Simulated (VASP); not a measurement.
Write the native input for VASP 6.6.1 that does the following.

* Task: relaxation of cell and atoms
* Functional: PBE
* Dispersion: D3(BJ)
* Potentials or basis: VASP PAW PBE potentials, release 64 (Cu, I)
* Cutoff: 600 eV
* k mesh: 8 × 8 × 8
* Occupations: gaussian, width 0.02 eV
* Spin: no spin polarisation
* Dipole correction: no
* Further INCAR settings: ALGO = Normal; EDIFF = 1e-07; IBRION = 2; EDIFFG = -0.002; NSW = 100; ISIF = 3

The structure of CuI lies in POSCAR:

```
CuI
1.0
    0.0000000000      3.0315000000      3.0315000000
    3.0315000000      0.0000000000      3.0315000000
    3.0315000000      3.0315000000      0.0000000000
Cu I
1 1
Direct
    0.2500000000      0.2500000000      0.2500000000
    0.0000000000      0.0000000000      0.0000000000
```

One way to write it, as run:

INCAR

```
SYSTEM = CuI
ALGO     = Normal         ! electronic algorithm
EDIFF    = 1E-7           ! SCF threshold, eV
EDIFFG   = -0.002         ! ionic threshold
ENCUT    = 600            ! plane-wave cutoff, eV
GGA      = PE             ! functional
GGA_COMPAT= .FALSE.      
IBRION   = 2              ! ionic algorithm
ISIF     = 3              ! what is computed and relaxed
ISMEAR   = 0              ! smearing method
IVDW     = 12             ! dispersion correction
LASPH    = .TRUE.         ! aspherical terms in the spheres
LCHARG   = .FALSE.        ! write CHGCAR
LREAL    = .FALSE.        ! projectors in reciprocal space
LWAVE    = .FALSE.        ! write WAVECAR
NELM     = 120            ! most SCF steps
NELMIN   = 4            
NSW      = 100            ! ionic steps
PREC     = Accurate       ! precision mode
SIGMA    = 0.02           ! smearing width, eV
```

KPOINTS

```
k-points
0
G
  8 8 8
  0 0 0
```

Potentials or basis: VASP PAW PBE potentials, release 64 (Cu, I).

Command:

```sh
$ cat potpaw_PBE.64/Cu/POTCAR potpaw_PBE.64/I/POTCAR > POTCAR
$ mpirun -np 1 vasp_std > vasp.out
```

It gave:

- Relaxed volume: 26.63 Å³/atom
- Relaxed cell: a = 4.223 Å, b = 4.223 Å, c = 4.223 Å, α = 60.00°, β = 60.00°, γ = 60.00°
- Space group after relaxing (to 0.1 Å): F-43m (No. 216)
- Energy gained by relaxing: 7.5 meV/atom
- Ionic steps: 3
- Pressure after relaxing: 0.0 GPa
- Band gap on the k mesh: 1.27 eV
- Dispersion energy per atom: -0.360 eV

Caveat: spin-orbit coupling is left out, which moves the levels of the heavy elements.

Run time: 75 s on 1 thread of Intel Xeon 8481C, on a shared host, peak memory 0.23 GiB.
